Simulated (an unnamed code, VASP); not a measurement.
## Al2Ru in VASP and in the unnamed code

File POSCAR:

```
Al2Ru
1.0
   -1.5748567099      1.5748567099      4.2372364874
    1.5748567099     -1.5748567099      4.2372364874
    1.5748567099      1.5748567099     -4.2372364874
Al Ru
2 1
Direct
    0.6593576066      0.6593576066      0.0000000000
    0.3406423934      0.3406423934      0.0000000000
    0.0000000000      0.0000000000      0.0000000000
```

The input INCAR.step1:

```
SYSTEM = Al2Ru
ALGO = Normal ; EDIFF = 1E-4
ENCUT = 520 ; GGA = PE
ISMEAR = 0 ; LASPH = .True.
LCHARG = .False. ; LREAL = .False.
LWAVE = .True. ; NBANDS = 17
NELM = 80 ; PREC = Accurate
SIGMA = 0.1
```

INCAR.step2

```
SYSTEM = Al2Ru
ALGO = Normal ; EDIFF = 1E-6
ENCUT = 520 ; ISIF = 2
ISMEAR = 0 ; ISTART = 1
LASPH = .True. ; LCHARG = .False.
LMIXTAU = .True. ; LREAL = .False.
LWAVE = .False. ; METAGGA = R2SCAN
NBANDS = 17 ; NELM = 80
PREC = Accurate ; SIGMA = 0.1
```

The input KPOINTS:

```
k-points
0
Gamma
  18 18 18
  0 0 0
```

Input for the unnamed code:

```yaml
crystal:
  lattice:
    - [-1.5748567099, 1.5748567099, 4.2372364874]
    - [1.5748567099, -1.5748567099, 4.2372364874]
    - [1.5748567099, 1.5748567099, -4.2372364874]
  atoms:
    - { symbol: Al, position: [0.6593576066, 0.6593576066, 0.0] }
    - { symbol: Al, position: [0.3406423934, 0.3406423934, 0.0] }
    - { symbol: Ru, position: [0.0, 0.0, 0.0] }
basis:
  ecutwfc: 500
kpoints:
  mp_grid: { grid: [18, 18, 18] }
  band_path:
    path:
      - [[0.0, 0.0, 0.0], [0.0, 0.0, 0.5], [0.25, 0.25, 0.25], [0.0, 0.5, 0.0], [0.0, 0.0, 0.0], [0.5, 0.5, -0.5], [0.28453478, 0.71546522, -0.28453478]]
      - [[-0.28453478, 0.28453478, 0.28453478], [0.0, 0.0, 0.0]]
      - [[0.0, 0.0, 0.5], [-0.06906956, 0.06906956, 0.5]]
      - [[0.5, 0.5, -0.06906956], [0.5, 0.5, -0.5]]
    npoints: 14
hamiltonian:
  xc: r2scan
scf:
  occupations: { method: gaussian, width: 0.1 }
  n_extra_bands: 7
output:
  forces: true
  stress: true
  eigenvalues: true
  populations: true
  dos: { projected: true, de: 0.02, nscf_kmesh: { grid: [27, 27, 27] } }
  bader: true
  write_density: true
  write_potential: true
  elf: true
  volumetric_format: npy
```

Alike in both runs: task single point; functional r2SCAN; k mesh 18 × 18 × 18; occupations gaussian, width 0.1 eV; no spin polarisation.

```csv
,VASP,unnamed code
version,VASP 6.6.1,unnamed code
potentials or method,"VASP PAW PBE potentials, release 64 (Al, Ru_pv)","scalar-relativistic, plane waves, PAW"
plane-wave cutoff (eV),520,500
valence electrons in the cell,20,22
```

|  | VASP | unnamed code | unnamed code less VASP |
| --- | --- | --- | --- |
| gap on the k mesh at the Fermi level (eV) | none | none | - |
| pressure (GPa) | -3.9 | -3.8 | +0.11 |
| traceless stress, the component that is largest in VASP (GPa) | 0.47 | 0.53 | +0.056 |
| rms of the force components (eV/Å) | 0.024 | 0.030 | +0.0057 |

VASP's potentials were made for PBE, not for r2SCAN. Atom by atom the forces differ by 0.006 eV/Å (rms over components). A gap of «none» marks a metal or a gap that the smearing closes. The functional is the same, so the differences come from potentials, cutoffs and numerics. VASP's potentials hold 20 valence electrons a cell and the unnamed code's 22, so a difference there can come from the potentials and not from the codes.

How long it took:

- unnamed code: 145 s of wall time on 1 thread of an Arm Neoverse V2, started by `dft run input.yaml --threads 1 --pin off --max-ram 2560MiB --backend cpu --events-out ev --progress --plain --runs-dir out`.

Each time is that of a single run on a shared host, so it is rough. A time includes anything else that the run computed. The unnamed code was a development build.
